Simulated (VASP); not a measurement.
# AsC3N3 (C2) in VASP: relaxation of the atoms with PBE

Aim: the relaxation of the atoms of AsC3N3 with PBE.

Program: VASP 6.6.1. These are calculated values, not measurements. Logs are shortened: lines on timing, memory, paths and dates and some standing lists are left out, and cuts for length are marked.

## (1) The cell of the first run

It takes space group C2 (No. 5, monoclinic). Conventional cell: a = 9.066 Å, b = 6.807 Å, c = 8.799 Å, α = 90.00°, β = 101.20°, γ = 90.00°. Within 2.8 Å of As (site symmetry 1) lie 3 C at 1.94 to 1.95 Å and 3 N at 2.63 to 2.76 Å. Within 1.5 Å of C (site symmetry 1) lie 1 N at 1.15 Å. Within 1.5 Å of C (site symmetry 1) lie 1 N at 1.14 Å. C (site symmetry 1) has 1 N at 1.15 Å within 1.5 Å. Within 1.5 Å of N (site symmetry 1) lie 1 C at 1.15 Å. N (site symmetry 1) has 1 C at 1.14 Å within 1.5 Å. N (site symmetry 1) has 1 C at 1.15 Å within 1.5 Å.

## (2) Relaxation of the atoms, PBE (19.02 Å³/atom)

INCAR reads:

```
SYSTEM = AsC3N3
PREC     = Accurate       ! precision mode
ENCUT    = 520            ! plane-wave cutoff, eV
EDIFF    = 1E-6           ! SCF threshold, eV
ISMEAR   = -1             ! smearing method
SIGMA    = 0.02           ! smearing width, eV
LREAL    = .FALSE.        ! projectors in reciprocal space
LASPH    = .TRUE.         ! aspherical terms in the spheres
NELM     = 100            ! most SCF steps
ALGO     = Normal         ! electronic algorithm
ISIF     = 2              ! what is computed and relaxed
LWAVE    = .FALSE.        ! write WAVECAR
LCHARG   = .FALSE.        ! write CHGCAR
GGA      = PE             ! functional
IBRION   = 2              ! ionic algorithm
NSW      = 80             ! ionic steps
EDIFFG   = -0.02          ! ionic threshold
```

KPOINTS reads:

```
regular mesh
0
G
  5 5 4
  0 0 0
```

POSCAR reads:

```
AsC3N3
1.0
    4.5328977926     -3.4033726626      0.0000000000
    4.5328977926      3.4033726626      0.0000000000
   -1.7091540214      0.0000000000      8.6318606383
As C N
2 6 6
Direct
    0.2951293755      0.2949045224      0.2621687797
    0.7050954776      0.7048706245      0.7378312203
    0.0059121565      0.4318030148      0.3724010734
    0.5681969852      0.9940878435      0.6275989266
    0.2375465944      0.9682105663      0.2490241906
    0.0317894337      0.7624534056      0.7509758094
    0.0866035516      0.3506592043      0.0671012870
    0.6493407957      0.9133964484      0.9328987130
    0.9758287210      0.4006596597      0.9508328635
    0.5993403403      0.0241712790      0.0491671365
    0.2242096248      0.7703131485      0.2486315767
    0.2296868515      0.7757903752      0.7513684233
    0.8496611630      0.5223410708      0.4479787309
    0.4776589292      0.1503388370      0.5520212691
```

Potentials or basis: VASP PAW PBE potentials, release 64 (As, C, N).

The run is started by

```console
$ cat potpaw_PBE.64/As/POTCAR potpaw_PBE.64/C/POTCAR potpaw_PBE.64/N/POTCAR > POTCAR
$ mpirun -np 1 vasp_std > vasp.out
```

OUTCAR:

```text
SYSTEM = AsC3N3
   PREC = Accurate
   ENCUT = 520
   EDIFF = 1E-6
   ISMEAR = -1
   LREAL = .FALSE.
   LASPH = .TRUE.
   NELM = 100
   ISIF = 2
   GGA = PE
   IBRION = 2
   NSW = 80
   EDIFFG = -0.02

 ion  position               nearest neighbor table
   1  0.295  0.295  0.262-   7 1.94   3 1.94   5 1.95
   2  0.705  0.705  0.738-   8 1.94   4 1.94   6 1.95
   3  0.006  0.432  0.372-  13 1.15   1 1.94
   4  0.568  0.994  0.628-  14 1.15   2 1.94
   5  0.238  0.968  0.249-  11 1.14   1 1.95
   6  0.032  0.762  0.751-  12 1.14   2 1.95
   7  0.087  0.351  0.067-   9 1.15   1 1.94
   8  0.649  0.913  0.933-  10 1.15   2 1.94
   9  0.976  0.401  0.951-   7 1.15
  10  0.599  0.024  0.049-   8 1.15
  11  0.224  0.770  0.249-   5 1.14
  12  0.230  0.776  0.751-   6 1.14
  13  0.850  0.522  0.448-   3 1.15
  14  0.478  0.150  0.552-   4 1.15

  LATTYP: Found a base centered monoclinic cell.
 ALAT       =     9.0657955852
 B/A-ratio  =     0.7508161045
 C/A-ratio  =     0.9706202322
 COS(beta)  =    -0.1942343064

  Lattice vectors:

 A1 = (   4.5328977926,  -3.4033726626,   0.0000000000)
 A2 = (   4.5328977926,   3.4033726626,   0.0000000000)
 A3 = (  -1.7091540214,   0.0000000000,   8.6318606383)

Analysis of symmetry for initial positions (statically):
=====================================================================
 Subroutine PRICEL returns:
 Original cell was already a primitive cell.

 Routine SETGRP: Setting up the symmetry group for a
 base centered monoclinic supercell.

 Subroutine GETGRP returns: Found  2 space group operations
 (whereof  2 operations were pure point group operations)
 out of a pool of  4 trial point group operations.

The static configuration has the point symmetry C_2 .

Analysis of symmetry for dynamics (positions and initial velocities):
=====================================================================
 Subroutine PRICEL returns:
 Original cell was already a primitive cell.

 Routine SETGRP: Setting up the symmetry group for a
 base centered monoclinic supercell.

 Subroutine GETGRP returns: Found  2 space group operations
 (whereof  2 operations were pure point group operations)
 out of a pool of  4 trial point group operations.

The dynamic configuration has the point symmetry C_2 .

 Subroutine INISYM returns: Found  2 space group operations
 (whereof  2 operations are pure point group operations),
 and found     1 'primitive' translations

----------------------------------------------------------------------------------------

                                     Primitive cell

  volume of cell :     266.3299

  direct lattice vectors                    reciprocal lattice vectors
     4.532897793 -3.403372663  0.000000000     0.110304715 -0.146913092  0.021840917
     4.532897793  3.403372663  0.000000000     0.110304715  0.146913092  0.021840917
    -1.709154021  0.000000000  8.631860638     0.000000000  0.000000000  0.115849878

  length of vectors
     5.668342604  5.668342604  8.799444616     0.185007060  0.185007060  0.115849878

  position of ions in fractional coordinates (direct lattice)
     0.295129375  0.294904522  0.262168780
     0.705095478  0.704870625  0.737831220
     0.005912157  0.431803015  0.372401073
     0.568196985  0.994087843  0.627598927
     0.237546594  0.968210566  0.249024191
     0.031789434  0.762453406  0.750975809
     0.086603552  0.350659204  0.067101287
     0.649340796  0.913396448  0.932898713
     0.975828721  0.400659660  0.950832863
     0.599340340  0.024171279  0.049167137
     0.224209625  0.770313149  0.248631577
     0.229686851  0.775790375  0.751368423
     0.849661163  0.522341071  0.447978731
     0.477658929  0.150338837  0.552021269

  ion indices of the primitive-cell ions
   primitive index   ion index
                 1           1
                 2           2
                 3           3
                 4           4
                 5           5
                 6           6
                 7           7
                 8           8
                 9           9
                10          10
                11          11
                12          12
                13          13
                14          14

----------------------------------------------------------------------------------------

 KPOINTS: regular mesh

Automatic generation of k-mesh.
 Grid dimensions read from file:
 generate k-points for:    5    5    4

 Generating k-lattice:

  Cartesian coordinates                     Fractional coordinates (reciprocal lattice)
     0.022060943 -0.029382618  0.004368183     0.200000000  0.000000000  0.000000000
     0.022060943  0.029382618  0.004368183     0.000000000  0.200000000  0.000000000
     0.000000000  0.000000000  0.028962469     0.000000000  0.000000000  0.250000000

  Length of vectors
     0.037001412  0.037001412  0.028962469

  Shift w.r.t. Gamma in fractional coordinates (k-lattice)
     0.000000000  0.000000000  0.000000000

 Subroutine IBZKPT returns following result:
 ===========================================

 Found     33 irreducible k-points:

 Following reciprocal coordinates:
            Coordinates               Weight
  0.000000  0.000000  0.000000      1.000000
  0.200000  0.000000  0.000000      4.000000
  0.400000  0.000000 -0.000000      4.000000
  0.200000  0.200000  0.000000      2.000000
  0.400000  0.200000  0.000000      4.000000
 -0.400000  0.200000  0.000000      4.000000
[... 16 lines left out ...]
 -0.200000 -0.400000  0.250000      4.000000
 -0.200000 -0.200000  0.250000      2.000000
 [... further k-points ...]
   k-points           NKPTS =     33   k-points in BZ     NKDIM =     33   number of bands    NBANDS=     40
   number of dos      NEDOS =    301   number of ions     NIONS =     14
   total plane-waves  NPLWV = 123480
   dimension x,y,z NGX =    42 NGY =   42 NGZ =   70
   dimension x,y,z NGXF=    84 NGYF=   84 NGZF=  140
   ions per type =               2   6   6
   NGX,Y,Z   is equivalent  to a cutoff of  12.32, 12.32, 13.22 a.u.
   NGXF,Y,Z  is equivalent  to a cutoff of  24.64, 24.64, 26.45 a.u.
 SYSTEM =  AsC3N3
   PREC   = accura    normal or accurate (medium, high low for compatibility)
   ISTART =      0    job   : 0-new  1-cont  2-samecut
   ICHARG =      2    charge: 1-file 2-atom 10-const
   ISPIN  =      1    spin polarized calculation?
   LNONCOLLINEAR =      F non collinear calculations
   LSORBIT =      F    spin-orbit coupling
   LASPH  =      T    aspherical Exc in radial PAW
   ENCUT  =  520.0 eV  38.22 Ry    6.18 a.u.  10.54 10.54 16.36*2*pi/ulx,y,z
   NELM   =    100;   NELMIN=  2; NELMDL= -5     # of ELM steps
   EDIFF  = 0.1E-05   stopping-criterion for ELM
   LREAL  =      F    real-space projection
   EDIFFG = -.2E-01   stopping-criterion for IOM
   NSW    =     80    number of steps for IOM
   IBRION =      2    ionic relax: 0-MD 1-quasi-New 2-CG
   NFREE  =      1    steps in history (QN), initial steepest desc. (CG)
   ISIF   =      2    stress and relaxation
   ISYM   =      2    0-nonsym 1-usesym 2-fastsym
   POTIM  = 0.5000    time-step for ionic-motion
   TEBEG  =    0.0;   TEEND  =   0.0 temperature during run
   PSTRESS=    0.0 pullay stress
   NELECT =      64.0000    total number of electrons
   NUPDOWN=      -1.0000    fix difference up-down
   EMIN   =  10.00;   EMAX   =-10.00  energy-range for DOS
   EFERMI =   0.00;   METHOD = LEGACY
   ISMEAR =    -1;   SIGMA  =   0.02  broadening in eV -4-tet -1-fermi 0-gaus
   EFERMI_NEDOS =   21; number of points for ismear=-14 and -15
   IALGO  =     38    algorithm
   IMIX   =      4    mixing-type and parameters
     AMIX     =   0.40;   BMIX     =  1.00
     AMIX_MAG =   1.60;   BMIX_MAG =  1.00
  volume/ion in A,a.u.               =      19.02       128.38
  Fermi-wavevector in a.u.,A,eV,Ry     =   1.017798  1.923359 14.094445  1.035913
  Thomas-Fermi vector in A             =   2.151219
   LORBIT       =      0    0 simple, 1 ext, 2 COOP (PROOUT), +10 PAW based schemes
   GGA     = PE    functional components
   LHFCALC =     F    Hartree Fock is set to
   AEXX    =    0.0000 exact exchange contribution
   IVDW    =     0    specifies the selected vdW correction
   LEPSILON=     F    determine dielectric tensor
   LRPA    =     F    only Hartree local field effects (RPA)
 conjugate gradient relaxation of ions
 non-spin polarized calculation
  energy-cutoff  :      520.00
  volume of cell :      266.33
 maximum number of plane-waves:      7209
 NGX is ok and might be reduce to    42

--------------------------------------- Ionic step        1  -------------------------------------------

 number of electron      64.0000002 magnetization

 Free energy of the ion-electron system (eV)
  ---------------------------------------------------
  ext. energy  EPLUGINS =         0.00000000
  ---------------------------------------------------
  free energy    TOTEN  =      -105.21288009 eV

  energy without entropy =     -105.21288009  energy(sigma->0) =     -105.21288009

------------------------ aborting loop because EDIFF is reached ----------------------------------------

  FORCE on cell =-STRESS in cart. coord.  units (eV):
  Direction    XX          YY          ZZ          XY          YZ          ZX
  --------------------------------------------------------------------------------------
  -------------------------------------------------------------------------------------
  Total        7.8839331      9.1164896      9.2936641      0.0000000      0.0000000     -0.6687356
  in kB       47.4278745     54.8426427     55.9084828      0.0000000      0.0000000     -4.0229549
  external PRESSURE =      52.7263333 kB  Pullay stress =       0.0000000 kB
[... 125 lines left out ...]
  FREE ENERGIE OF THE ION-ELECTRON SYSTEM (eV)
  ---------------------------------------------------
  free  energy   TOTEN  =      -105.3229099437 eV

  energy  without entropy=     -105.3229099436  energy(sigma->0) =     -105.32290994

[... ionic steps 4 to 37 ...]

--------------------------------------- Ionic step       38  -------------------------------------------

 number of electron      64.0000001 magnetization

------------------------ aborting loop because EDIFF is reached ----------------------------------------
[... 91 lines left out ...]
--------------------------------------- Ionic step       40  -------------------------------------------

 number of electron      64.0000001 magnetization

 Free energy of the ion-electron system (eV)
  ---------------------------------------------------
  ext. energy  EPLUGINS =         0.00000000
  ---------------------------------------------------
  free energy    TOTEN  =      -105.38865215 eV

  energy without entropy =     -105.38865215  energy(sigma->0) =     -105.38865215

 E-fermi :  -1.9523     XC(G=0):  -7.4097

 val. band max:       -2.4084727789   @ k =   0.0000   0.0000   0.0000
 cond. band min:       2.0819895095   @ k =   0.0000   0.0000   0.0000
 fundamental gap:      4.4904622885
 Fermi energy:        -1.9522960022

 k-point     1 :       0.0000    0.0000    0.0000
  band No.  band energies     occupation
      1     -18.4527      2.00000
      2     -18.2588      2.00000
      3     -18.1936      2.00000
      4     -18.1168      2.00000
      5     -18.0915      2.00000
      6     -18.0669      2.00000
[... 1021 lines left out ...]
     39       3.3328      0.00000
     40       3.4249      0.00000

 [... further k-points ...]
[... 5 lines left out ...]
  --------------------------------------------------------------------------------------
  -------------------------------------------------------------------------------------
  Total        1.7910478      1.6603697      1.5971066      0.0000000      0.0000000      0.1428596
  in kB       10.7745197      9.9883909      9.6078150      0.0000000      0.0000000      0.8594095
  external PRESSURE =      10.1235752 kB  Pullay stress =       0.0000000 kB
[... 29 lines left out ...]
  FREE ENERGIE OF THE ION-ELECTRON SYSTEM (eV)
  ---------------------------------------------------
  free  energy   TOTEN  =      -105.3886521456 eV

  energy  without entropy=     -105.3886521456  energy(sigma->0) =     -105.38865215

 reached required accuracy - stopping structural energy minimisation
```

Run time: 81 min. Hardware: 1 thread of Intel Xeon Platinum 8488C (Sapphire Rapids), shared host; peak memory 0.54 GiB.

What came out:

```yaml
Free_energy: -105.3887 eV
Pressure_after_relaxing: 1.0 GPa
Largest_force_after_relaxing: 0.019 eV/Å
Band_gap_on_the_k_mesh: 4.49 eV
```

Forces on the atoms (eV/Å):
```
As  -0.005 -0.013  0.000
As   0.005 -0.013  0.000
C    0.000  0.009 -0.013
C    0.000  0.009  0.013
C   -0.001  0.019  0.003
C    0.001  0.019 -0.003
C   -0.006 -0.002  0.000
C    0.006 -0.002  0.000
N    0.001 -0.007 -0.008
N   -0.001 -0.007  0.008
N    0.006 -0.003  0.001
N   -0.006 -0.003 -0.001
N   -0.002 -0.002 -0.013
N    0.002 -0.002  0.013
```

Stress tensor (GPa, compression positive):
```
1.08 0.00 0.09
0.00 1.00 0.00
0.09 0.00 0.96
```

Final structure:
```
As C N
1.0
     4.53290   -3.40337    0.00000
     4.53290    3.40337    0.00000
    -1.70915    0.00000    8.63186
As C N
2 6 6
Direct
  0.30092 0.29913 0.26385
  0.70087 0.69908 0.73615
  0.00292 0.43387 0.37295
  0.56613 0.99708 0.62705
  0.24165 0.96643 0.24981
  0.03357 0.75835 0.75019
  0.08838 0.34948 0.06498
  0.65052 0.91162 0.93502
  0.97351 0.39537 0.94655
  0.60463 0.02649 0.05345
  0.22307 0.76685 0.24872
  0.23315 0.77693 0.75128
  0.84015 0.52347 0.44716
  0.47653 0.15985 0.55284
```

A k mesh can miss the band edges.
